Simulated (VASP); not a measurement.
Zn5O:

```
Zn O
1.0
     4.05288    0.00000    0.00000
    -2.02644    3.50990    0.00000
     0.00000    0.00000    6.21723
Zn O
5 1
Direct
  0.00000 0.00000 0.89985
  0.50000 0.00000 0.73142
  0.00000 0.50000 0.73142
  0.50000 0.50000 0.73142
  0.00000 0.00000 0.41646
  0.00000 0.00000 0.13966
```

The cell was generated, and may not be a known phase.

| Property | Result |
| --- | --- |
| Program | VASP 6.6.1 |
| Task | relaxation of cell and atoms |
| Functional | PBE |
| Potentials or basis | VASP PAW PBE potentials, release 64 (Zn, O) |
| Cutoff | 600 eV |
| k mesh | 6 × 6 × 4 |
| Occupations | gaussian, width 0.1 eV |
| Spin | no spin polarisation |

At the start: pressure 71.6 GPa; volume 14.74 Å³/atom.

Task: How do energy, volume and symmetry change on relaxing?

Result: Over 36 steps the energy falls by 1514.6 meV/atom and the volume is 22.13 Å³/atom (+50.1 %); space group P6mm (No. 183, to 0.1 Å) before, P6/mmm (No. 191, to 0.1 Å).

The path:
```csv
step,energy change (eV),largest force (eV/Å),pressure (GPa),volume (Å³)
1,0.0000,13.0687,71.63,88.44
2,-4.8539,10.9364,-1.94,202.20
3,-7.0777,7.1089,8.14,132.01
4,-7.0486,7.6094,4.39,143.24
5,-6.5476,2.0810,-6.67,172.81
6,-7.1317,2.2485,-5.67,163.65
7,-7.4734,1.8061,-4.35,157.63
8,-7.6580,1.4043,-1.45,150.32
9,-7.6598,1.4136,-1.91,151.22
10,-8.1798,1.7375,-2.65,148.11
11,-8.5116,4.4640,1.81,136.90
12,-8.6369,2.6807,-2.48,144.27
13,-8.8701,2.1305,-1.44,140.73
14,-8.6862,4.8528,0.83,135.83
15,-8.9447,0.9231,-1.09,138.87
16,-9.0022,0.1803,-1.20,137.08
17,-9.0040,0.3438,-1.19,136.70
18,-9.0181,0.2193,-0.28,134.29
19,-9.0199,0.1530,0.20,133.08
20,-9.0240,0.1502,0.21,133.06
21,-9.0343,0.2389,0.24,132.99
22,-9.0460,0.4272,0.33,132.84
23,-9.0471,0.5142,0.39,132.78
24,-9.0484,0.5011,0.37,132.80
25,-9.0523,0.4623,0.31,132.84
26,-9.0592,0.3851,0.19,132.94
27,-9.0703,0.2379,-0.03,133.14
28,-9.0807,0.0497,-0.40,133.53
29,-9.0810,0.0917,-0.46,133.60
30,-9.0829,0.0905,-0.36,133.31
31,-9.0862,0.0849,-0.01,132.42
32,-9.0864,0.0830,0.15,132.10
33,-9.0864,0.0830,0.12,132.13
34,-9.0868,0.0568,0.11,132.23
35,-9.0873,0.0447,0.10,132.52
36,-9.0874,0.0094,-0.03,132.79
```

Final structure:
```cif
data_structure
_symmetry_space_group_name_H-M 'P 1'
_symmetry_Int_Tables_number 1
_cell_length_a 4.9682
_cell_length_b 4.9682
_cell_length_c 6.2119
_cell_angle_alpha 90.000
_cell_angle_beta 90.000
_cell_angle_gamma 120.000
_cell_volume 132.79
loop_
_atom_site_label
_atom_site_type_symbol
_atom_site_fract_x
_atom_site_fract_y
_atom_site_fract_z
_atom_site_occupancy
Zn1 Zn 0.00000 0.00000 0.90278 1
Zn2 Zn 0.50000 0.00000 0.69116 1
Zn3 Zn 0.00000 0.50000 0.69116 1
Zn4 Zn 0.50000 0.50000 0.69116 1
Zn5 Zn 0.00000 0.00000 0.48172 1
O1 O 0.00000 0.00000 0.19225 1
```

Caveat: the volume moved by over 15 % at a fixed basis, so the end points are rough.

The PBE cell relaxation behind this (6 atoms in its input) took 20 min of wall time on one MPI rank of Intel Xeon 6975P-C (Granite Rapids). Command: `mpirun -np 1 vasp_std > vasp.out`. The host was shared with other jobs, which can slow a run.
